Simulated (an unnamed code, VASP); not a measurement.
## Mn: VASP beside the unnamed code

File INCAR:

```
PREC     = Accurate       # precision mode
ENCUT    = 500            # plane-wave cutoff, eV
EDIFF    = 1E-7           # SCF threshold, eV
ISMEAR   = 0              # smearing method
SIGMA    = 0.1            # smearing width, eV
LREAL    = F              # projectors in reciprocal space
LASPH    = T              # aspherical terms in the spheres
NELM     = 200            # most SCF steps
ALGO     = Normal         # electronic algorithm
ISIF     = 3              # what is computed and relaxed
LWAVE    = F              # write WAVECAR
LCHARG   = F              # write CHGCAR
ISPIN    = 2              # spin polarisation
MAGMOM   = 1.53           # initial moments
LORBIT   = 11             # projections on sites
LMAXMIX  = 4              # l up to which the mixer works
GGA      = PS             # functional
IBRION   = 2              # ionic algorithm
NSW      = 90             # ionic steps
EDIFFG   = -0.04          # ionic threshold
GGA_COMPAT= F            
NELMIN   = 4
```

KPOINTS

```
Automatic mesh
0
Gamma
  8 8 8
```

File POSCAR:

```
Mn
1.0
   -1.5300022839      1.5300022839      1.5300022839
    1.5300022839     -1.5300022839      1.5300022839
    1.5300022839      1.5300022839     -1.5300022839
Mn
1
Direct
    0.0000000000      0.0000000000      0.0000000000
```

Input for the unnamed code:

```yaml
crystal:
  lattice:
    - [-1.5300022839, 1.5300022839, 1.5300022839]
    - [1.5300022839, -1.5300022839, 1.5300022839]
    - [1.5300022839, 1.5300022839, -1.5300022839]
  atoms:
    - { symbol: Mn, position: [0.0, 0.0, 0.0], spin: 1.53 }
basis:
  ecutwfc: 420
kpoints:
  mp_grid: { grid: [8, 8, 8] }
hamiltonian:
  xc: pbesol
scf:
  occupations: { method: gaussian, width: 0.1 }
  lower_state_search: "off"
output:
  forces: true
  stress: true
  eigenvalues: true
  populations: true
magnetization:
  spin_polarized: true
relax:
  adjacent_minimum: "off"
  f_tol: 0.04
  max_steps: 70
  cell: { stress_tol: 0.4 }
```

Alike in both runs: task relaxation of cell and atoms; functional PBEsol; k mesh 8 × 8 × 8; occupations gaussian, width 0.1 eV; collinear spin.

|  | VASP | unnamed code |
| --- | --- | --- |
| version | VASP 6.6.1 | unnamed code |
| potentials or method | VASP PAW PBE potentials, release 64 (Mn_pv), cutoff 500 eV | scalar-relativistic, plane waves, PAW |
| valence electrons in the cell | 13 | 15 |

|  | VASP | unnamed code | unnamed code less VASP |
| --- | --- | --- | --- |
| gap on the k mesh at the Fermi level, each at its own relaxed structure (eV) | none | none | - |
| net moment per atom (μB) | 0.66 | 0.65 | -0.003 |
| size of the moment on the site where the two differ most (μB) | 0.65 | 0.65 | -0.006 |
| relaxed volume (Å³/atom) | 10.44 | 10.45 | +0.011 |
| relaxed cell length with the largest relative difference (Å) | 2.385 | 2.386 | +0.0009 |

VASP's potentials were made for PBE, not for PBEsol. Site moments also hang on the region over which each program counts them. A gap of «none» marks a metal or a gap that the smearing closes. VASP's potentials hold 13 valence electrons a cell and the unnamed code's 15, so a difference there can come from the potentials and not from the codes.

The k mesh is coarse, so the values compare programs but aren't converged. Noted on VASP's run: the volume moved by over 15 %.
